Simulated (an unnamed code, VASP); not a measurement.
**Sn2GeP2: VASP beside the unnamed code**

Contents of INCAR:

```
SYSTEM = Sn2GeP2
PREC = Accurate
ENCUT = 520
EDIFF = 1E-6
ISMEAR = 0
SIGMA = 0.1
LREAL = .FALSE.
LASPH = .TRUE.
NELM = 60
ALGO = Normal
ISIF = 2
LWAVE = .FALSE.
LCHARG = .FALSE.
GGA = PE
NBANDS = 34
```

The input KPOINTS:

```
Automatic mesh
0
G
  6 6 6
  0 0 0
```

The input POSCAR:

```
Sn2GeP2
1.0
   -2.2995920800      2.2995920800      5.3147733600
    2.2995920800     -2.2995920800      5.3147733600
    2.2995920800      2.2995920800     -5.3147733600
Sn Ge P
2 1 2
Direct
    0.2500000000      0.7500000000      0.5000000000
    0.7500000000      0.2500000000      0.5000000000
    0.0000000000      0.0000000000      0.0000000000
    0.6345484900      0.6345484900      0.0000000000
    0.3654515100      0.3654515100      0.0000000000
```

Input for the unnamed code:

```yaml
crystal:
  lattice:
    - [-2.29959208, 2.29959208, 5.31477336]
    - [2.29959208, -2.29959208, 5.31477336]
    - [2.29959208, 2.29959208, -5.31477336]
  atoms:
    - { symbol: Sn, position: [0.25, 0.75, 0.5] }
    - { symbol: Sn, position: [0.75, 0.25, 0.5] }
    - { symbol: Ge, position: [0.0, 0.0, 0.0] }
    - { symbol: P, position: [0.63454849, 0.63454849, 0.0] }
    - { symbol: P, position: [0.36545151, 0.36545151, 0.0] }
basis:
  ecutwfc: 420
kpoints:
  mp_grid: { grid: [6, 6, 6] }
hamiltonian:
  xc: pbe
scf:
  occupations: { method: gaussian, width: 0.1 }
  lower_state_search: "off"
output:
  forces: true
  stress: true
  eigenvalues: true
```

Change from the starting cell: species swapped into the CeSi2Ru2 type (I4/mmm, No. 139).

Alike in both runs: task single point; functional PBE; k mesh 6 × 6 × 6; occupations gaussian, width 0.1 eV; no spin polarisation.

|  | VASP | unnamed code |
| --- | --- | --- |
| version | VASP 6.6.1 | unnamed code |
| potentials or method | VASP PAW PBE potentials, release 64 (Sn_d, Ge_d, P) | scalar-relativistic, plane waves, PAW |
| plane-wave cutoff (eV) | 520 | 420 |
| valence electrons in the cell | 52 | 52 |

The unnamed code gave:

| Item | Value |
| --- | --- |
| gap on the k mesh at the Fermi level (eV) | none |
| pressure (GPa) | 7.5 |
| traceless stress, the component that is largest in VASP (GPa) | -4.50 |
| rms of the force components (eV/Å) | 0.526 |

Q: What did VASP give for the same quantities?

A: gap on the k mesh at the Fermi level (eV): none; pressure (GPa): 7.4; traceless stress, the component that is largest in VASP (GPa): -4.44; rms of the force components (eV/Å): 0.519.

Atom by atom the forces differ by 0.007 eV/Å (rms over components). A gap of «none» marks a metal or a gap that the smearing closes. The functional is the same, so the differences come from potentials, cutoffs and numerics.

How long it took:

- unnamed code: 6.2 s of wall time on 1 thread of an Arm Neoverse V2, started by `dft run input.yaml --threads 1 --pin off --max-ram 2560MiB --backend cpu --events-out ev --progress --plain --runs-dir out`.

Each run was timed once on a shared host, so it is rough. A run may also have computed things that aren't shown. The unnamed code was a development build. These times show the scale of the cost.
